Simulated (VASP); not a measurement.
Wanted: the native input for a VASP 6.6.1 run.

```
Task                   : single point
Functional             : PBE
Potentials or basis    : VASP PAW PBE potentials, release 64 (Rh_pv)
Cutoff                 : 520 eV
k mesh                 : 20 × 20 × 14
Occupations            : gaussian, width 0.1 eV
Spin                   : no spin polarisation
Dipole correction      : no
Further INCAR settings : ALGO = Fast; EDIFF = 1e-07; NBANDS = 22
```

The structure of Rh lies in POSCAR:

```
Rh
1.0
    1.8575198799      1.8575198799      0.0000000000
   -1.8575198799      1.8575198799      0.0000000000
    0.0000000000      0.0000000000      3.9345370954
Rh
2
Direct
    0.0000000000      0.0000000000      0.0000000000
    0.5000000000      0.5000000000      0.5000000000
```

This cell differs from its parent crystal: biaxial strain in the a-b plane: -3.0 %, then relaxed in part.

The input as run:

INCAR

```
SYSTEM = Rh
PREC     = Accurate       ! precision mode
ENCUT    = 520            ! plane-wave cutoff, eV
EDIFF    = 1E-7           ! SCF threshold, eV
ISMEAR   = 0              ! smearing method
SIGMA    = 0.1            ! smearing width, eV
LREAL    = .False.        ! projectors in reciprocal space
LASPH    = .True.         ! aspherical terms in the spheres
NELM     = 80             ! most SCF steps
ALGO     = Fast           ! electronic algorithm
ISIF     = 2              ! what is computed and relaxed
LWAVE    = .False.        ! write WAVECAR
LCHARG   = .False.        ! write CHGCAR
GGA      = PE             ! functional
NBANDS   = 22             ! bands
```

KPOINTS

```
Automatic mesh
0
Gamma
  20 20 14
  0 0 0
```

Potentials or basis: VASP PAW PBE potentials, release 64 (Rh_pv).

Command:

```bash
$ cat potpaw_PBE.64/Rh_pv/POTCAR > POTCAR
$ mpirun -np 1 vasp_std > vasp.out
```

Results of the run:

```
Pressure               : 10.2 GPa
Band gap on the k mesh : zero (bands 15 and 16 overlap by 2.72 eV)
```

Caveat: the cell differs from its parent crystal (biaxial strain in the a-b plane: -3.0 %, then relaxed in part); the stress differs along the axes, from 0 to 15 GPa.

Wall time 2.6 min on 1 thread of Oxide Virtual Turin-like Processor, on a shared host, peak memory 0.3 GiB.
